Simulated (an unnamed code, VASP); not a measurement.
# Two plane-wave programs on Li2O

INCAR

```
ALGO     = Normal         # electronic algorithm
EDIFF    = 1E-8           # SCF threshold, eV
ENCUT    = 650            # plane-wave cutoff, eV
GGA      = CA             # functional
GGA_COMPAT= False        
ISIF     = 2              # what is computed and relaxed
ISMEAR   = -1             # smearing method
LASPH    = True           # aspherical terms in the spheres
LCHARG   = False          # write CHGCAR
LEFG     = True         
LREAL    = False          # projectors in reciprocal space
LWAVE    = False          # write WAVECAR
NBANDS   = 13             # bands
NELM     = 120            # most SCF steps
PREC     = Accurate       # precision mode
SIGMA    = 0.03           # smearing width, eV
```

KPOINTS

```
k-points
0
Gamma
  10 10 10
```

Contents of POSCAR:

```
Li2O
1.0
    0.0000000000      2.3268543819      2.3268543819
    2.3268543819      0.0000000000      2.3268543819
    2.3268543819      2.3268543819      0.0000000000
Li O
2 1
Direct
    0.7500000000      0.7500000000      0.7500000000
    0.2500000000      0.2500000000      0.2500000000
    0.0000000000      0.0000000000      0.0000000000
```

Input for the unnamed code:

```yaml
crystal:
  lattice:
    - [0.0, 2.3268543819, 2.3268543819]
    - [2.3268543819, 0.0, 2.3268543819]
    - [2.3268543819, 2.3268543819, 0.0]
  atoms:
    - { symbol: Li, position: [0.75, 0.75, 0.75] }
    - { symbol: Li, position: [0.25, 0.25, 0.25] }
    - { symbol: O, position: [0.0, 0.0, 0.0] }
kpoints:
  mp_grid: { grid: [10, 10, 10] }
  band_path:
    path:
      - [0.0, 0.0, 0.0]
      - [0.5, 0.0, 0.5]
      - [0.625, 0.25, 0.625]
      - [0.375, 0.375, 0.75]
      - [0.0, 0.0, 0.0]
      - [0.5, 0.5, 0.5]
      - [0.5, 0.25, 0.75]
      - [0.5, 0.0, 0.5]
    npoints: 8
scf:
  occupations: { method: fermi_dirac, width: 0.03 }
hamiltonian:
  xc: lda
  pseudopotentials: { kind: paw }
output:
  forces: true
  stress: true
  eigenvalues: true
  efg: { contact_densities: true }
  populations: true
  bader: true
  dos: { projected: true, de: 0.2, e_range: [-14, 8] }
```

Alike in both runs: task electric field gradients; functional LDA; k mesh 10 × 10 × 10; occupations fermi-dirac, width 0.03 eV; no spin polarisation.

```csv
,VASP,unnamed code
version,VASP 6.6.1,unnamed code
potentials or method,"VASP PAW LDA potentials, release 64 (Li_sv, O)","PAW with the unnamed code's default frozen-core files, scalar-relativistic"
plane-wave cutoff (eV),650,420
valence electrons in the cell,12,12
```

The unnamed code gave:

* gap on the k mesh at the Fermi level (eV): 4.77
* pressure (GPa): -8.0

Task: Estimate VASP's values.

Result: gap on the k mesh at the Fermi level (eV): 4.76; pressure (GPa): -8.6.

LDA's correlation is that of Perdew and Zunger in VASP and of Perdew and Wang (1992) in the unnamed code.
